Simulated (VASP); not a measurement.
# Nb3B5 (Im-3m) in VASP: notebook

The runs below take Nb3B5 through relaxation of cell and atoms, single point, with PBE.

Program: VASP 6.6.1. These are calculated values, not measurements. Logs are shortened: lines on timing, memory, paths and dates and some standing lists are left out, and cuts for length are marked.

**1. The cell of the first run**

The structure is cubic, space group Im-3m (No. 229). The conventional cell has a = 5.523 Å, b = 5.523 Å, c = 5.523 Å, α = 90.00°, β = 90.00°, γ = 90.00°. Within 3.2 Å of Nb (site symmetry 4/mmm) lie 10 B at 2.39 to 2.76 Å and 4 Nb at 2.76 Å. B (site symmetry m-3m) has 8 B at 2.39 Å and 6 Nb at 2.76 Å within 3.2 Å. Within 3.2 Å of B (site symmetry -3m) lie 6 Nb at 2.39 Å and 8 B at 2.39 to 2.76 Å.

The cell was generated, and may not be a known phase.

**2. Relaxation of cell and atoms, PBE**

The input, INCAR:

```
SYSTEM = Nb3B5
PREC     = Accurate       ! precision mode
ENCUT    = 500            ! plane-wave cutoff, eV
EDIFF    = 1E-7           ! SCF threshold, eV
ISMEAR   = 0              ! smearing method
SIGMA    = 0.2            ! smearing width, eV
LREAL    = .False.        ! projectors in reciprocal space
LASPH    = .True.         ! aspherical terms in the spheres
NELM     = 120            ! most SCF steps
ALGO     = Normal         ! electronic algorithm
ISIF     = 3              ! what is computed and relaxed
LWAVE    = .False.        ! write WAVECAR
LCHARG   = .False.        ! write CHGCAR
GGA      = PE             ! functional
IBRION   = 2              ! ionic algorithm
NSW      = 36             ! ionic steps
EDIFFG   = -0.08          ! ionic threshold
GGA_COMPAT= .False.      
NELMIN   = 4
```

The input, KPOINTS:

```
regular mesh
0
Gamma
  4 4 4
  0 0 0
```

The input, POSCAR:

```
Nb3B5
1.0
   -2.7613773800      2.7613773800      2.7613773800
    2.7613773800     -2.7613773800      2.7613773800
    2.7613773800      2.7613773800     -2.7613773800
Nb B
3 5
Direct
    0.0000000000      0.5000000000      0.5000000000
    0.5000000000      0.5000000000      0.0000000000
    0.5000000000      0.0000000000      0.5000000000
    0.0000000000      0.0000000000      0.0000000000
    0.0000000000      0.0000000000      0.5000000000
    0.0000000000      0.5000000000      0.0000000000
    0.5000000000      0.0000000000      0.0000000000
    0.5000000000      0.5000000000      0.5000000000
```

Potentials or basis: VASP PAW PBE potentials, release 64 (Nb_sv, B).

Command:

```bash
$ cat potpaw_PBE.64/Nb_sv/POTCAR potpaw_PBE.64/B/POTCAR > POTCAR
$ mpirun -np 1 vasp_std > vasp.out
```

OUTCAR:

```text
SYSTEM = Nb3B5
   PREC = Accurate
   ENCUT = 500
   EDIFF = 1E-7
   ISMEAR = 0
   LREAL = .False.
   LASPH = .True.
   NELM = 120
   ISIF = 3
   GGA = PE
   IBRION = 2
   NSW = 36
   EDIFFG = -0.08
   NELMIN = 4

 ion  position               nearest neighbor table
   1  0.000  0.500  0.500-   5 2.39   6 2.39   7 2.39   8 2.39   6 2.39   5 2.39   8 2.39   7 2.39
                             2 2.76   2 2.76   3 2.76   3 2.76
   2  0.500  0.500  0.000-   5 2.39   6 2.39   7 2.39   8 2.39   8 2.39   7 2.39   6 2.39   5 2.39
                             3 2.76   1 2.76   1 2.76   3 2.76
   3  0.500  0.000  0.500-   5 2.39   6 2.39   7 2.39   8 2.39   7 2.39   8 2.39   5 2.39   6 2.39
                             2 2.76   1 2.76   1 2.76   2 2.76
   4  0.000  0.000  0.000-
   5  0.000  0.000  0.500-   1 2.39   2 2.39   3 2.39   1 2.39   3 2.39   2 2.39
   6  0.000  0.500  0.000-   1 2.39   2 2.39   3 2.39   1 2.39   2 2.39   3 2.39
   7  0.500  0.000  0.000-   1 2.39   2 2.39   3 2.39   3 2.39   2 2.39   1 2.39
   8  0.500  0.500  0.500-   1 2.39   2 2.39   3 2.39   2 2.39   3 2.39   1 2.39

  LATTYP: Found a body centered cubic cell.
 ALAT       =     5.5227547600

  Lattice vectors:

 A1 = (  -2.7613773800,   2.7613773800,   2.7613773800)
 A2 = (   2.7613773800,  -2.7613773800,   2.7613773800)
 A3 = (   2.7613773800,   2.7613773800,  -2.7613773800)

Analysis of symmetry for initial positions (statically):
=====================================================================
 Subroutine PRICEL returns:
 Original cell was already a primitive cell.

 Routine SETGRP: Setting up the symmetry group for a
 body centered cubic supercell.

 Subroutine GETGRP returns: Found 48 space group operations
 (whereof 48 operations were pure point group operations)
 out of a pool of 48 trial point group operations.

The static configuration has the point symmetry O_h .

Analysis of symmetry for dynamics (positions and initial velocities):
=====================================================================
 Subroutine PRICEL returns:
 Original cell was already a primitive cell.

 Routine SETGRP: Setting up the symmetry group for a
 body centered cubic supercell.

 Subroutine GETGRP returns: Found 48 space group operations
 (whereof 48 operations were pure point group operations)
 out of a pool of 48 trial point group operations.

The dynamic configuration has the point symmetry O_h .

 Subroutine INISYM returns: Found 48 space group operations
 (whereof 48 operations are pure point group operations),
 and found     1 'primitive' translations

----------------------------------------------------------------------------------------

                                     Primitive cell

  volume of cell :      84.2243

  direct lattice vectors                    reciprocal lattice vectors
    -2.761377380  2.761377380  2.761377380     0.000000000  0.181069058  0.181069058
     2.761377380 -2.761377380  2.761377380     0.181069058  0.000000000  0.181069058
     2.761377380  2.761377380 -2.761377380     0.181069058  0.181069058  0.000000000

  length of vectors
     4.782845921  4.782845921  4.782845921     0.256070317  0.256070317  0.256070317

  position of ions in fractional coordinates (direct lattice)
     0.000000000  0.500000000  0.500000000
     0.500000000  0.500000000  0.000000000
     0.500000000  0.000000000  0.500000000
     0.000000000  0.000000000  0.000000000
     0.000000000  0.000000000  0.500000000
     0.000000000  0.500000000  0.000000000
     0.500000000  0.000000000  0.000000000
     0.500000000  0.500000000  0.500000000

  ion indices of the primitive-cell ions
   primitive index   ion index
                 1           1
                 2           2
                 3           3
                 4           4
                 5           5
                 6           6
                 7           7
                 8           8

----------------------------------------------------------------------------------------

 KPOINTS: regular mesh

Automatic generation of k-mesh.
 Grid dimensions read from file:
 generate k-points for:    4    4    4

 Generating k-lattice:

  Cartesian coordinates                     Fractional coordinates (reciprocal lattice)
     0.000000000  0.045267264  0.045267264     0.250000000  0.000000000  0.000000000
     0.045267264  0.000000000  0.045267264     0.000000000  0.250000000  0.000000000
     0.045267264  0.045267264  0.000000000     0.000000000  0.000000000  0.250000000

  Length of vectors
     0.064017579  0.064017579  0.064017579

  Shift w.r.t. Gamma in fractional coordinates (k-lattice)
     0.000000000  0.000000000  0.000000000

 Subroutine IBZKPT returns following result:
 ===========================================

 Found      8 irreducible k-points:

 Following reciprocal coordinates:
            Coordinates               Weight
  0.000000  0.000000  0.000000      1.000000
  0.250000  0.000000  0.000000     12.000000
  0.500000  0.000000  0.000000      6.000000
  0.250000  0.250000  0.000000     24.000000
  0.250000  0.250000  0.250000      2.000000
 -0.250000  0.250000  0.250000      6.000000
  0.500000  0.500000  0.250000     12.000000
  0.500000  0.500000  0.500000      1.000000
   k-points           NKPTS =      8   k-points in BZ     NKDIM =      8   number of bands    NBANDS=     32
   number of dos      NEDOS =    301   number of ions     NIONS =      8
   total plane-waves  NPLWV =  46656
   dimension x,y,z NGX =    36 NGY =   36 NGZ =   36
   dimension x,y,z NGXF=    72 NGYF=   72 NGZF=   72
   ions per type =               3   5
   NGX,Y,Z   is equivalent  to a cutoff of  12.51, 12.51, 12.51 a.u.
   NGXF,Y,Z  is equivalent  to a cutoff of  25.03, 25.03, 25.03 a.u.
 SYSTEM =  Nb3B5
   PREC   = accura    normal or accurate (medium, high low for compatibility)
   ISTART =      0    job   : 0-new  1-cont  2-samecut
   ICHARG =      2    charge: 1-file 2-atom 10-const
   ISPIN  =      1    spin polarized calculation?
   LNONCOLLINEAR =      F non collinear calculations
   LSORBIT =      F    spin-orbit coupling
   LASPH  =      T    aspherical Exc in radial PAW
   ENCUT  =  500.0 eV  36.75 Ry    6.06 a.u.   8.72  8.72  8.72*2*pi/ulx,y,z
   NELM   =    120;   NELMIN=  4; NELMDL= -5     # of ELM steps
   EDIFF  = 0.1E-06   stopping-criterion for ELM
   LREAL  =      F    real-space projection
   EDIFFG = -.8E-01   stopping-criterion for IOM
   NSW    =     36    number of steps for IOM
   IBRION =      2    ionic relax: 0-MD 1-quasi-New 2-CG
   NFREE  =      1    steps in history (QN), initial steepest desc. (CG)
   ISIF   =      3    stress and relaxation
   ISYM   =      2    0-nonsym 1-usesym 2-fastsym
   POTIM  = 0.5000    time-step for ionic-motion
   TEBEG  =    0.0;   TEEND  =   0.0 temperature during run
   PSTRESS=    0.0 pullay stress
   NELECT =      54.0000    total number of electrons
   NUPDOWN=      -1.0000    fix difference up-down
   EMIN   =  10.00;   EMAX   =-10.00  energy-range for DOS
   EFERMI =   0.00;   METHOD = LEGACY
   ISMEAR =     0;   SIGMA  =   0.20  broadening in eV -4-tet -1-fermi 0-gaus
   EFERMI_NEDOS =   21; number of points for ismear=-14 and -15
   IALGO  =     38    algorithm
   IMIX   =      4    mixing-type and parameters
     AMIX     =   0.40;   BMIX     =  1.00
     AMIX_MAG =   1.60;   BMIX_MAG =  1.00
  volume/ion in A,a.u.               =      10.53        71.05
  Fermi-wavevector in a.u.,A,eV,Ry     =   1.411650  2.667631 27.113082  1.992755
  Thomas-Fermi vector in A             =   2.533479
   LORBIT       =      0    0 simple, 1 ext, 2 COOP (PROOUT), +10 PAW based schemes
   GGA     = PE    functional components
   LHFCALC =     F    Hartree Fock is set to
   AEXX    =    0.0000 exact exchange contribution
   IVDW    =     0    specifies the selected vdW correction
   LEPSILON=     F    determine dielectric tensor
   LRPA    =     F    only Hartree local field effects (RPA)
 conjugate gradient relaxation of ions
 non-spin polarized calculation
 Gauss-broadening in eV      SIGMA  =   0.20
  energy-cutoff  :      500.00
  volume of cell :       84.22
 maximum number of plane-waves:      2214
 NGX is ok and might be reduce to    36

--------------------------------------- Ionic step        1  -------------------------------------------

 number of electron      53.9999994 magnetization

 Free energy of the ion-electron system (eV)
  ---------------------------------------------------
  ext. energy  EPLUGINS =         0.00000000
  ---------------------------------------------------
  free energy    TOTEN  =       -60.35444591 eV

  energy without entropy =      -60.25135933  energy(sigma->0) =      -60.30290262

------------------------ aborting loop because EDIFF is reached ----------------------------------------

  FORCE on cell =-STRESS in cart. coord.  units (eV):
  Direction    XX          YY          ZZ          XY          YZ          ZX
  --------------------------------------------------------------------------------------
  -------------------------------------------------------------------------------------
  Total        3.5443454      3.5443454      3.5443454     -0.0000000     -0.0000000     -0.0000000
  in kB       67.4231966     67.4231966     67.4231966     -0.0000000     -0.0000000     -0.0000000
  external PRESSURE =      67.4231966 kB  Pullay stress =       0.0000000 kB
[... 27 lines left out ...]
  energy  without entropy=      -60.2513593333  energy(sigma->0) =      -60.30290262

--------------------------------------- Ionic step        2  -------------------------------------------

 number of electron      54.0000009 magnetization

 E-fermi :   9.9022     XC(G=0): -12.3927

 val. band max:        9.8520975943   @ k =   0.5000   0.5000   0.2500
 cond. band min:       9.9282459155   @ k =   0.2500   0.2500   0.0000
 fundamental gap:      0.0761483212
 Fermi energy:         9.9021985419

 k-point     1 :       0.0000    0.0000    0.0000
  band No.  band energies     occupation
      1     -45.0154      2.00000
      2     -44.8218      2.00000
      3     -44.8218      2.00000
      4     -21.5573      2.00000
      5     -21.5573      2.00000
      6     -21.5573      2.00000
[... 308 lines left out ...]
  energy  without entropy=      -60.2286402618  energy(sigma->0) =      -60.28219469

--------------------------------------- Ionic step        3  -------------------------------------------

 number of electron      53.9999997 magnetization

 Free energy of the ion-electron system (eV)
  ---------------------------------------------------
  ext. energy  EPLUGINS =         0.00000000
  ---------------------------------------------------
  free energy    TOTEN  =       -60.40515381 eV

  energy without entropy =      -60.30042843  energy(sigma->0) =      -60.35279112

 E-fermi :  10.3346     XC(G=0): -12.5564

 val. band max:       10.2644434582   @ k =   0.5000   0.5000   0.2500
 cond. band min:      10.3627723680   @ k =   0.2500   0.2500   0.0000
 fundamental gap:      0.0983289098
 Fermi energy:        10.3345545826

 k-point     1 :       0.0000    0.0000    0.0000
  band No.  band energies     occupation
      1     -44.5302      2.00000
      2     -44.3084      2.00000
      3     -44.3084      2.00000
      4     -21.1403      2.00000
      5     -21.1403      2.00000
      6     -21.1403      2.00000
[... 304 lines left out ...]
  FREE ENERGIE OF THE ION-ELECTRON SYSTEM (eV)
  ---------------------------------------------------
  free  energy   TOTEN  =       -60.4051538143 eV

  energy  without entropy=      -60.3004284255  energy(sigma->0) =      -60.35279112

 reached required accuracy - stopping structural energy minimisation
```

It took 63 s on 1 thread of Intel Xeon 8481C, shared host; peak memory 0.21 GiB.

Results:

| Item | Value |
| --- | --- |
| Free energy | -60.4052 eV |
| Relaxed volume | 10.84 Å³/atom |
| Relaxed cell | a = 4.829 Å, b = 4.829 Å, c = 4.829 Å, α = 109.47°, β = 109.47°, γ = 109.47° |
| Space group after relaxing (to 0.1 Å) | Im-3m (No. 229) |
| Energy gained by relaxing | 6.3 meV/atom |
| Ionic steps | 3 |
| Pressure after relaxing | 0.0 GPa |
| Band gap on the k mesh | zero (bands 27 and 28 overlap by 2.04 eV) |

Step by step:
| step | energy change (eV) | largest force (eV/Å) | pressure (GPa) | volume (Å³) |
| --- | --- | --- | --- | --- |
| 1 | 0.0000 | 0.0000 | 6.74 | 84.22 |
| 2 | 0.0187 | 0.0000 | -7.09 | 89.74 |
| 3 | -0.0507 | 0.0000 | -0.04 | 86.71 |

Final structure:
```yaml
crystal:
  lattice:
    - [-2.78830, 2.78830, 2.78830]
    - [2.78830, -2.78830, 2.78830]
    - [2.78830, 2.78830, -2.78830]
  atoms:
    - { symbol: Nb, position: [0.00000, 0.50000, 0.50000] }
    - { symbol: Nb, position: [0.50000, 0.50000, 0.00000] }
    - { symbol: Nb, position: [0.50000, 0.00000, 0.50000] }
    - { symbol: B, position: [0.00000, 0.00000, 0.00000] }
    - { symbol: B, position: [0.00000, 0.00000, 0.50000] }
    - { symbol: B, position: [0.00000, 0.50000, 0.00000] }
    - { symbol: B, position: [0.50000, 0.00000, 0.00000] }
    - { symbol: B, position: [0.50000, 0.50000, 0.50000] }
```

Levels at points of the mesh, in eV from the Fermi level:
```csv
k point,band 24,band 25,band 26,band 27,band 28,band 29
"(0.00, 0.00, 0.00)",-1.91,-1.91,1.25,1.25,1.30,1.30
"(0.50, 0.00, 0.00)",-1.76,-1.24,-0.70,-0.24,0.52,1.30
"(0.50, 0.50, 0.50)",-1.29,-1.29,-1.29,0.41,0.41,0.98
```

Caveat: the k points lie up to 0.40 Å⁻¹ apart in the final cell, too coarse for converged energies and pressures of a metal.

**3. Single point, PBE**

This run uses another cell than the first one, of 10.86 Å³/atom.

The input, INCAR:

```
  PREC = Accurate
  ENCUT = 500
  EDIFF = 1E-6
  ISMEAR = 0
  SIGMA = 0.2
  LREAL = False
  LASPH = True
  NELM = 120
  ALGO = Normal
  ISIF = 2
  LWAVE = False
  LCHARG = True
  GGA = PE
  LELF = True
  LVHAR = True
  NBANDS = 37
  GGA_COMPAT = False
```

The input, KPOINTS:

```
regular mesh
0
Gamma
  4 4 4
```

Edit POSCAR of step 2 so:

```diff
@@ -2,5 +2,5 @@
 1.0
-   -2.7613773800      2.7613773800      2.7613773800
-    2.7613773800     -2.7613773800      2.7613773800
-    2.7613773800      2.7613773800     -2.7613773800
+   -2.7900191492      2.7900191492      2.7900191492
+    2.7900191492     -2.7900191492      2.7900191492
+    2.7900191492      2.7900191492     -2.7900191492
 Nb B
```

Potentials or basis: VASP PAW PBE potentials, release 64 (Nb_sv, B).

Command:

```bash
$ cat potpaw_PBE.64/Nb_sv/POTCAR potpaw_PBE.64/B/POTCAR > POTCAR
$ mpirun -np 1 vasp_std > vasp.out
```

Run time: 47 s. Hardware: 1 thread of Intel Xeon 8481C, shared host; peak memory 0.2 GiB.

The run converged. Its results:

| Quantity | Value |
| --- | --- |
| Free energy | -60.4073 eV |
| Pressure | -0.4 GPa |
| Band gap on the k mesh | zero (bands 27 and 28 overlap by 2.04 eV) |

Levels at points of the mesh, in eV from the Fermi level:
```
           k point  band 22  band 23  band 24  band 25  band 26  band 27  band 28  band 29  band 30  band 31
(0.00, 0.00, 0.00)    -2.89    -1.91    -1.91    -1.91     1.24     1.24     1.30     1.30     1.30     2.33
(0.50, 0.00, 0.00)    -3.21    -2.91    -1.76    -1.23    -0.70    -0.24     0.52     1.29     1.50     1.71
(0.50, 0.50, 0.50)    -2.31    -2.17    -1.29    -1.29    -1.29     0.41     0.41     0.98     0.98     0.98
```

Caveat: the k points lie up to 0.40 Å⁻¹ apart, too coarse for converged energies and pressures of a metal.

The gap in the log of VASP goes by the Fermi energy; the results here count the filled bands.